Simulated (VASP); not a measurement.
Input of a VASP 6.6.1 run:

File INCAR:

```
SYSTEM = AgO2
  PREC = Accurate
  ENCUT = 700
  EDIFF = 1E-6
  ISMEAR = 0
  SIGMA = 0.1
  LREAL = .False.
  LASPH = .True.
  NELM = 120
  ALGO = Normal
  ISIF = 2
  LWAVE = .False.
  LCHARG = .False.
  GGA = PE
  NBANDS = 40
  GGA_COMPAT = .False.
```

The input KPOINTS:

```
Automatic mesh
0
Gamma
  10 10 10
  0 0 0
```

Contents of POSCAR:

```
AgO2
1.0
   -2.4471188163      2.4471188163      3.0341773604
    2.4471188163     -2.4471188163      3.0341773604
    2.4471188163      2.4471188163     -3.0341773604
Ag O
2 4
Direct
    0.2500000000      0.2500000000      0.0000000000
    0.7500000000      0.7500000000      0.0000000000
    0.5980844905      0.0980844905      0.6961689809
    0.0980844905      0.4019155095      0.5000000000
    0.4019155095      0.9019155095      0.3038310191
    0.9019155095      0.5980844905      0.5000000000
```

Potentials or basis: VASP PAW PBE potentials, release 64 (Ag_sv_GW, O).

Run with:

```console
$ cat potpaw_PBE.64/Ag_sv_GW/POTCAR potpaw_PBE.64/O/POTCAR > POTCAR
$ mpirun -np 1 vasp_std > vasp.out
```

(1) Predict the largest force.

(2) What does it give for the band gap on the k mesh?

(3) Predict the pressure.

Answers

(1) 0.341 eV/Å.

(2) zero (bands 31 and 32 overlap by 0.31 eV).

(3) 0.2 GPa.

Timing: the PBE single point behind this (6 atoms in its input) took 13 min of wall time on one MPI rank of AMD EPYC 7R43 (Zen 3). The host was shared with other jobs, which can slow a run.
